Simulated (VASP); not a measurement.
# CmSe (Pm-3m) in VASP: settings compared

CmSe is run at these levels: r2SCAN, PBE; tasks: single point.

Everything below comes from runs of VASP 6.6.1. Logs are shortened: lines on timing, memory, paths and dates and some standing lists are left out, and cuts for length are marked.

**1. The cell of the first run**

The structure is cubic, space group Pm-3m (No. 221). The conventional cell has a = 3.620 Å, b = 3.620 Å, c = 3.620 Å, α = 90.00°, β = 90.00°, γ = 90.00°. Cm (site symmetry m-3m) has 8 Se at 3.14 Å and 6 Cm at 3.62 Å within 4.1 Å. Within 4.1 Å of Se (site symmetry m-3m) lie 8 Cm at 3.14 Å and 6 Se at 3.62 Å.

**2. Single point, r2SCAN, collinear spin**

POSCAR reads:

```
CmSe
1.0
    3.6199957142      0.0000000000      0.0000000000
    0.0000000000      3.6199957142      0.0000000000
    0.0000000000      0.0000000000      3.6199957142
Cm Se
1 1
Direct
    0.0000000000      0.0000000000      0.0000000000
    0.5000000000      0.5000000000      0.5000000000
```

INCAR.step1 reads:

```
SYSTEM = CmSe
ALGO = Normal ; EDIFF = 1E-4
ENCUT = 520 ; GGA = PE
ISMEAR = 0 ; ISPIN = 2
LASPH = .True. ; LCHARG = .False.
LMAXMIX = 6 ; LREAL = .False.
LWAVE = .True. ; MAGMOM = 7.97 0
NBANDS = 23 ; NELM = 150
PREC = Accurate ; SIGMA = 0.05
```

INCAR.step2 reads:

```
SYSTEM = CmSe
ALGO = Normal ; EDIFF = 1E-6
ENCUT = 520 ; ISIF = 2
ISMEAR = 0 ; ISPIN = 2
ISTART = 1 ; LASPH = .True.
LCHARG = .False. ; LMAXMIX = 6
LMIXTAU = .True. ; LORBIT = 11
LREAL = .False. ; LWAVE = .False.
MAGMOM = 7.97 0 ; METAGGA = R2SCAN
NBANDS = 23 ; NELM = 150
PREC = Accurate ; SIGMA = 0.05
```

KPOINTS reads:

```
k-points
0
Gamma
  10 10 10
  0 0 0
```

Potentials or basis: VASP PAW PBE potentials, release 64 (Cm, Se).

Launch:

```bash
cat potpaw_PBE.64/Cm/POTCAR potpaw_PBE.64/Se/POTCAR > POTCAR
cp INCAR.step1 INCAR
mpirun -np 1 vasp_std > vasp.out
cp INCAR.step2 INCAR
mpirun -np 1 vasp_std > vasp.out
```

OUTCAR:

```text
SYSTEM = CmSe
   EDIFF = 1E-6
   ENCUT = 520
   ISIF = 2
   ISMEAR = 0
   ISPIN = 2
   ISTART = 1
   LASPH = .True.
   LORBIT = 11
   LREAL = .False.
   METAGGA = R2SCAN
   NELM = 150
   PREC = Accurate

 ion  position               nearest neighbor table
   1  0.000  0.000  0.000-   2 3.14   2 3.14   2 3.14   2 3.14   2 3.14   2 3.14   2 3.14   2 3.14

   2  0.500  0.500  0.500-   1 3.14   1 3.14   1 3.14   1 3.14   1 3.14   1 3.14   1 3.14   1 3.14

  LATTYP: Found a simple cubic cell.
 ALAT       =     3.6199957142

  Lattice vectors:

 A1 = (   3.6199957142,   0.0000000000,   0.0000000000)
 A2 = (   0.0000000000,   3.6199957142,   0.0000000000)
 A3 = (   0.0000000000,   0.0000000000,   3.6199957142)

Analysis of symmetry for initial positions (statically):
=====================================================================
 Subroutine PRICEL returns:
 Original cell was already a primitive cell.

 Routine SETGRP: Setting up the symmetry group for a
 simple cubic supercell.

 Subroutine GETGRP returns: Found 48 space group operations
 (whereof 48 operations were pure point group operations)
 out of a pool of 48 trial point group operations.

The static configuration has the point symmetry O_h .

Analysis of symmetry for dynamics (positions and initial velocities):
=====================================================================
 Subroutine PRICEL returns:
 Original cell was already a primitive cell.

 Routine SETGRP: Setting up the symmetry group for a
 simple cubic supercell.

 Subroutine GETGRP returns: Found 48 space group operations
 (whereof 48 operations were pure point group operations)
 out of a pool of 48 trial point group operations.

The dynamic configuration has the point symmetry O_h .

Analysis of structural, dynamic, and magnetic symmetry:
=====================================================================
 Subroutine PRICEL returns:
 Original cell was already a primitive cell.

 Routine SETGRP: Setting up the symmetry group for a
 simple cubic supercell.

 Subroutine GETGRP returns: Found 48 space group operations
 (whereof 48 operations were pure point group operations)
 out of a pool of 48 trial point group operations.

The overall configuration has the point symmetry O_h .

 Subroutine INISYM returns: Found 48 space group operations
 (whereof 48 operations are pure point group operations),
 and found     1 'primitive' translations

----------------------------------------------------------------------------------------

[... 111 lines left out ...]
     AMIX     =   0.40;   BMIX     =  1.00
     AMIX_MAG =   1.60;   BMIX_MAG =  1.00
  volume/ion in A,a.u.               =      23.72       160.06
  Fermi-wavevector in a.u.,A,eV,Ry     =   1.304479  2.465108 23.152574  1.701666
  Thomas-Fermi vector in A             =   2.435412
   LORBIT       =     11    0 simple, 1 ext, 2 COOP (PROOUT), +10 PAW based schemes
   METAGGA = R2SCAN    functional components
   LHFCALC =     F    Hartree Fock is set to
   AEXX    =    0.0000 exact exchange contribution
   IVDW    =     0    specifies the selected vdW correction
   LEPSILON=     F    determine dielectric tensor
   LRPA    =     F    only Hartree local field effects (RPA)
 spin polarized calculation
 Gauss-broadening in eV      SIGMA  =   0.05
  energy-cutoff  :      520.00
  volume of cell :       47.44
 maximum number of plane-waves:      1328
 NGX is ok and might be reduce to    28
   NGX = 13   NGY = 13   NGZ = 13

 number of electron      24.0000003 magnetization       7.8740541

 Free energy of the ion-electron system (eV)
  ---------------------------------------------------
  ext. energy  EPLUGINS =         0.00000000
  ---------------------------------------------------
  free energy    TOTEN  =      -112.45567681 eV

  energy without entropy =     -112.45446857  energy(sigma->0) =     -112.45507269

 E-fermi :   9.7628     XC(G=0): -11.6146

 val. band max:        9.7459137306   @ k =   0.2000   0.1000   0.1000
 cond. band min:       9.7745382111   @ k =   0.5000   0.4000   0.1000
 fundamental gap:      0.0286244806
 Fermi energy:         9.7628238086

 spin component 1

 k-point     1 :       0.0000    0.0000    0.0000
  band No.  band energies     occupation
      1     -44.9160      1.00000
      2     -13.8637      1.00000
      3     -13.8637      1.00000
      4     -13.8637      1.00000
      5      -5.8164      1.00000
      6       5.1618      1.00000
[... 613 lines left out ...]
     22      16.9269      0.00000
     23      18.9460      0.00000

 [... further k-points ...]

 spin component 2

 k-point     1 :       0.0000    0.0000    0.0000
  band No.  band energies     occupation
      1     -40.2321      1.00000
      2     -10.6763      1.00000
      3     -10.6763      1.00000
      4     -10.6763      1.00000
      5      -5.7519      1.00000
      6       7.0354      1.00000
[... 613 lines left out ...]
     22      17.8873      0.00000
     23      20.2065      0.00000

 [... further k-points ...]
[... 5 lines left out ...]
  --------------------------------------------------------------------------------------
  -------------------------------------------------------------------------------------
  Total       -0.1505225     -0.1505225     -0.1505225     -0.0000000      0.0000000      0.0000000
  in kB       -5.0837928     -5.0837928     -5.0837928     -0.0000000      0.0000000      0.0000000
  external PRESSURE =      -5.0837928 kB  Pullay stress =       0.0000000 kB

 VOLUME and BASIS-vectors are now :
 -----------------------------------------------------------------------------
  energy-cutoff  :      520.00
  volume of cell :       47.44
      direct lattice vectors                 reciprocal lattice vectors
     3.619995714  0.000000000  0.000000000     0.276243421  0.000000000  0.000000000
     0.000000000  3.619995714  0.000000000     0.000000000  0.276243421  0.000000000
     0.000000000  0.000000000  3.619995714     0.000000000  0.000000000  0.276243421

 POSITION                                       TOTAL-FORCE (eV/Angst)
 -----------------------------------------------------------------------------------
      0.00000      0.00000      0.00000         0.000000      0.000000      0.000000
      1.81000      1.81000      1.81000         0.000000      0.000000      0.000000
 -----------------------------------------------------------------------------------
    total drift:                               -0.000000      0.000000     -0.000000

  FREE ENERGIE OF THE ION-ELECTRON SYSTEM (eV)
  ---------------------------------------------------
  free  energy   TOTEN  =      -112.4556768111 eV

  energy  without entropy=     -112.4544685741  energy(sigma->0) =     -112.45507269

 total charge

# of ion       s       p       d       f       tot
--------------------------------------------------
    1        2.146   6.271   0.831   6.938  16.187
    2        1.436   2.475   0.032   0.000   3.943
--------------------------------------------------
tot          3.582   8.746   0.863   6.938  20.129

 magnetization (x)

# of ion       s       p       d       f       tot
--------------------------------------------------
    1        0.054  -0.320   0.497   6.793   7.024
    2        0.003  -0.064   0.016   0.000  -0.046
--------------------------------------------------
tot          0.057  -0.384   0.512   6.793   6.978
```

OUTCAR.step1:

```text
SYSTEM = CmSe
   EDIFF = 1E-4
   ENCUT = 520
   GGA = PE
   ISMEAR = 0
   ISPIN = 2
[... 1492 lines left out ...]
      0.00000      0.00000      0.00000         0.000000      0.000000      0.000000
      1.81000      1.81000      1.81000         0.000000      0.000000      0.000000
 -----------------------------------------------------------------------------------
    total drift:                               -0.000000      0.000000     -0.000000

  FREE ENERGIE OF THE ION-ELECTRON SYSTEM (eV)
  ---------------------------------------------------
  free  energy   TOTEN  =       -24.0501985005 eV

  energy  without entropy=      -24.0490497811  energy(sigma->0) =      -24.04962414
```

OSZICAR.step1:

```text
N       E                     dE             d eps       ncg     rms          rms(c)
DAV:   1     0.164689719827E+03    0.16469E+03   -0.10197E+04  5272   0.130E+03
DAV:   2    -0.117932084364E+01   -0.16587E+03   -0.15481E+03  5636   0.273E+02
[... 12 lines left out ...]
DAV:  15    -0.240441672491E+02    0.10958E+00   -0.28416E-01  6135   0.657E+00    0.172E+00
DAV:  16    -0.240488710621E+02   -0.47038E-02   -0.62807E-02  8085   0.201E+00    0.609E-01
DAV:  17    -0.240488369995E+02    0.34063E-04   -0.80067E-03  7130   0.851E-01    0.703E-01
DAV:  18    -0.240499166816E+02   -0.10797E-02   -0.83545E-04  6427   0.300E-01    0.653E-01
DAV:  19    -0.240501124332E+02   -0.19575E-03   -0.21403E-03  6683   0.475E-01    0.246E-01
DAV:  20    -0.240501985005E+02   -0.86067E-04   -0.14084E-04  4738   0.700E-02
   1 F= -.24050199E+02 E0= -.24049624E+02  d E =-.114872E-02  mag=     7.5334
```

It took 4.2 min on 1 thread of AMD EPYC 9R45 (Zen 5), shared host; peak memory 0.25 GiB.

What came out:

| Quantity | Value |
| --- | --- |
| Free energy | -112.4557 eV |
| Pressure | -0.5 GPa |
| Net moment | 7.87 μB per cell |
| Site moments | Cm +7.02; Se -0.05 μB |
| Valence electrons inside the program's atomic spheres | Cm 16.19; Se 3.94 |

Levels at points of the mesh, in eV from the Fermi level:
Spin up:
```csv
k point,band 12,band 13,band 14,band 15,band 16,band 17,band 18,band 19,band 20,band 21
"(0.00, 0.00, 0.00)",-4.18,-2.55,-2.55,-2.04,-2.04,-2.04,-0.46,3.62,3.62,3.62
"(0.50, 0.00, 0.00)",-4.10,-4.10,-3.48,-3.48,-1.61,3.64,4.29,4.58,5.16,5.16
"(0.50, 0.50, 0.00)",-4.08,-3.90,-3.90,-2.70,-1.33,1.00,1.20,1.20,5.79,6.00
"(0.50, 0.50, 0.50)",-4.16,-4.16,-4.16,-4.08,3.84,3.84,3.84,6.01,6.01,6.24
```
Spin down:
| k point | band 6 | band 7 | band 8 | band 9 | band 10 | band 11 |
| --- | --- | --- | --- | --- | --- | --- |
| (0.00, 0.00, 0.00) | -2.73 | -2.73 | -2.73 | -0.40 | -0.40 | 1.16 |
| (0.50, 0.00, 0.00) | -7.00 | -3.24 | -3.24 | 0.53 | 1.04 | 1.09 |
| (0.50, 0.50, 0.00) | -4.83 | -4.83 | -2.51 | -0.52 | 1.12 | 1.12 |
| (0.50, 0.50, 0.50) | -6.13 | -6.13 | -6.13 | 1.21 | 1.21 | 1.21 |

Caveat: the magnetic or orbital state may not be the lowest; the PAW data sets were made with another functional, which shifts forces and pressure a little; spin-orbit coupling is left out, which moves the levels of the heavy elements. With open d or f shells a metallic result of r2SCAN can be an artefact of self-interaction; +U or a hybrid may open a gap.

**3. Single point, PBE, collinear spin**

This run uses another cell than the first one, of 23.66 Å³/atom.

INCAR reads:

```
SYSTEM = CmSe
PREC = Accurate ; ENCUT = 520
EDIFF = 1E-6 ; ISMEAR = 0
SIGMA = 0.05 ; LREAL = .False.
LASPH = .True. ; NELM = 150
ALGO = Normal ; ISIF = 2
LWAVE = .False. ; LCHARG = .False.
ISPIN = 2 ; MAGMOM = 7 0
LORBIT = 11 ; LMAXMIX = 6
GGA = PE ; NBANDS = 23
```

KPOINTS reads:

```
regular mesh
0
Gamma
  6 6 6
  0 0 0
```

POSCAR reads:

```
CmSe
1.0
    3.6170849420      0.0000000000      0.0000000000
    0.0000000000      3.6170849420      0.0000000000
    0.0000000000      0.0000000000      3.6170849420
Cm Se
1 1
Direct
    0.0000000000      0.0000000000      0.0000000000
    0.5000000000      0.5000000000      0.5000000000
```

Potentials or basis: VASP PAW PBE potentials, release 64 (Cm, Se).

Launch:

```bash
cat potpaw_PBE.64/Cm/POTCAR potpaw_PBE.64/Se/POTCAR > POTCAR
mpirun -np 1 vasp_std > vasp.out
```

OUTCAR:

```text
SYSTEM = CmSe
   PREC = Accurate
   ENCUT = 520
   EDIFF = 1E-6
   ISMEAR = 0
   LREAL = .False.
   LASPH = .True.
   NELM = 150
   ISIF = 2
   ISPIN = 2
   LORBIT = 11
   GGA = PE

 ion  position               nearest neighbor table
   1  0.000  0.000  0.000-   2 3.13   2 3.13   2 3.13   2 3.13   2 3.13   2 3.13   2 3.13   2 3.13

   2  0.500  0.500  0.500-   1 3.13   1 3.13   1 3.13   1 3.13   1 3.13   1 3.13   1 3.13   1 3.13

  LATTYP: Found a simple cubic cell.
 ALAT       =     3.6170849420

  Lattice vectors:

 A1 = (   3.6170849420,   0.0000000000,   0.0000000000)
 A2 = (   0.0000000000,   3.6170849420,   0.0000000000)
 A3 = (   0.0000000000,   0.0000000000,   3.6170849420)

Analysis of symmetry for initial positions (statically):
=====================================================================
 Subroutine PRICEL returns:
 Original cell was already a primitive cell.

 Routine SETGRP: Setting up the symmetry group for a
 simple cubic supercell.

 Subroutine GETGRP returns: Found 48 space group operations
 (whereof 48 operations were pure point group operations)
 out of a pool of 48 trial point group operations.

The static configuration has the point symmetry O_h .

Analysis of symmetry for dynamics (positions and initial velocities):
=====================================================================
 Subroutine PRICEL returns:
 Original cell was already a primitive cell.

 Routine SETGRP: Setting up the symmetry group for a
 simple cubic supercell.

 Subroutine GETGRP returns: Found 48 space group operations
 (whereof 48 operations were pure point group operations)
 out of a pool of 48 trial point group operations.

The dynamic configuration has the point symmetry O_h .

Analysis of structural, dynamic, and magnetic symmetry:
=====================================================================
[... 148 lines left out ...]
  ext. energy  EPLUGINS =         0.00000000
  ---------------------------------------------------
  free energy    TOTEN  =       -24.03425205 eV

  energy without entropy =      -24.03185218  energy(sigma->0) =      -24.03305212

 E-fermi :   9.5143     XC(G=0): -11.0483

 val. band max:        9.4861814475   @ k =   0.5000   0.0000   0.0000
 cond. band min:       9.5175408375   @ k =   0.1667   0.1667   0.0000
 fundamental gap:      0.0313593900
 Fermi energy:         9.5143322542

 spin component 1

 k-point     1 :       0.0000    0.0000    0.0000
  band No.  band energies     occupation
      1     -43.1449      1.00000
      2     -12.7957      1.00000
      3     -12.7957      1.00000
      4     -12.7957      1.00000
      5      -5.1960      1.00000
      6       5.7178      1.00000
[... 509 lines left out ...]
     22      15.8182      0.00000
     23      15.8182      0.00000
 Fermi energy:         9.5143322542

 spin component 2

 k-point     1 :       0.0000    0.0000    0.0000
  band No.  band energies     occupation
      1     -39.3306      1.00000
      2      -9.9003      1.00000
      3      -9.9003      1.00000
      4      -9.9003      1.00000
      5      -5.0948      1.00000
      6       7.2152      1.00000
[... 509 lines left out ...]
     22      18.1033      0.00000
     23      18.1033      0.00000

------------------------ aborting loop because EDIFF is reached ----------------------------------------

  FORCE on cell =-STRESS in cart. coord.  units (eV):
  Direction    XX          YY          ZZ          XY          YZ          ZX
  --------------------------------------------------------------------------------------
  -------------------------------------------------------------------------------------
  Total       -0.0259249     -0.0259249     -0.0259249      0.0000000     -0.0000000     -0.0000000
  in kB       -0.8777106     -0.8777106     -0.8777106      0.0000000     -0.0000000     -0.0000000
  external PRESSURE =      -0.8777106 kB  Pullay stress =       0.0000000 kB

 VOLUME and BASIS-vectors are now :
 -----------------------------------------------------------------------------
  energy-cutoff  :      520.00
  volume of cell :       47.32
      direct lattice vectors                 reciprocal lattice vectors
     3.617084942  0.000000000  0.000000000     0.276465722  0.000000000  0.000000000
     0.000000000  3.617084942  0.000000000     0.000000000  0.276465722  0.000000000
     0.000000000  0.000000000  3.617084942     0.000000000  0.000000000  0.276465722

 POSITION                                       TOTAL-FORCE (eV/Angst)
 -----------------------------------------------------------------------------------
      0.00000      0.00000      0.00000         0.000000      0.000000      0.000000
      1.80854      1.80854      1.80854         0.000000      0.000000      0.000000
 -----------------------------------------------------------------------------------
    total drift:                                0.000000      0.000000     -0.000000

  FREE ENERGIE OF THE ION-ELECTRON SYSTEM (eV)
  ---------------------------------------------------
  free  energy   TOTEN  =       -24.0342520544 eV

  energy  without entropy=      -24.0318521826  energy(sigma->0) =      -24.03305212

 total charge

# of ion       s       p       d       f       tot
--------------------------------------------------
    1        2.155   6.227   0.813   6.995  16.190
    2        1.442   2.397   0.034   0.000   3.873
--------------------------------------------------
tot          3.596   8.624   0.847   6.995  20.063

 magnetization (x)

# of ion       s       p       d       f       tot
--------------------------------------------------
    1        0.055  -0.076   0.440   6.695   7.114
    2        0.001  -0.056   0.015   0.000  -0.039
--------------------------------------------------
tot          0.056  -0.133   0.455   6.695   7.074
```

OSZICAR:

```text
N       E                     dE             d eps       ncg     rms          rms(c)
DAV:   1     0.164118951798E+03    0.16412E+03   -0.10220E+04  1880   0.130E+03
DAV:   2    -0.181142095491E+01   -0.16593E+03   -0.15460E+03  1978   0.271E+02
[... 18 lines left out ...]
DAV:  21    -0.240343759842E+02    0.70024E-04   -0.13261E-04  2467   0.127E-01    0.393E-01
DAV:  22    -0.240342514047E+02    0.12458E-03   -0.28307E-04  2209   0.191E-01    0.140E-01
DAV:  23    -0.240342754216E+02   -0.24017E-04   -0.20198E-04  2518   0.148E-01    0.769E-02
DAV:  24    -0.240342533228E+02    0.22099E-04   -0.54032E-05  2465   0.811E-02    0.238E-02
DAV:  25    -0.240342516621E+02    0.16607E-05   -0.88665E-06  2372   0.322E-02    0.105E-02
DAV:  26    -0.240342520544E+02   -0.39229E-06   -0.80117E-07  1466   0.868E-03
   1 F= -.24034252E+02 E0= -.24033052E+02  d E =-.239987E-02  mag=     7.7279
```

stdout:

```text
POSCAR found type information on POSCAR CmSe
 POSCAR found :  2 types and       2 ions
 scaLAPACK will be used
 LDA part: xc-table for (Slater+PW92), standard interpolation
 POSCAR, INCAR and KPOINTS ok, starting setup
 FFT: planning ... GRIDC
 FFT: planning ... GRID_SOFT
 FFT: planning ... GRID
 WAVECAR not read
 entering main loop
```

Run time: 43 s. Hardware: 1 thread of AMD EPYC 9R45 (Zen 5), shared host; peak memory 0.18 GiB.

Results:

```
Free energy                                           : -24.0343 eV
Pressure                                              : -0.1 GPa
Net moment                                            : 7.73 μB per cell
Site moments                                          : Cm +7.11; Se -0.04 μB
Valence electrons inside the program's atomic spheres : Cm 16.19; Se 3.87
```

Caveat: the magnetic or orbital state may not be the lowest; spin-orbit coupling is left out, which moves the levels of the heavy elements. With open d or f shells a metallic result of PBE can be an artefact of self-interaction; +U or a hybrid may open a gap.
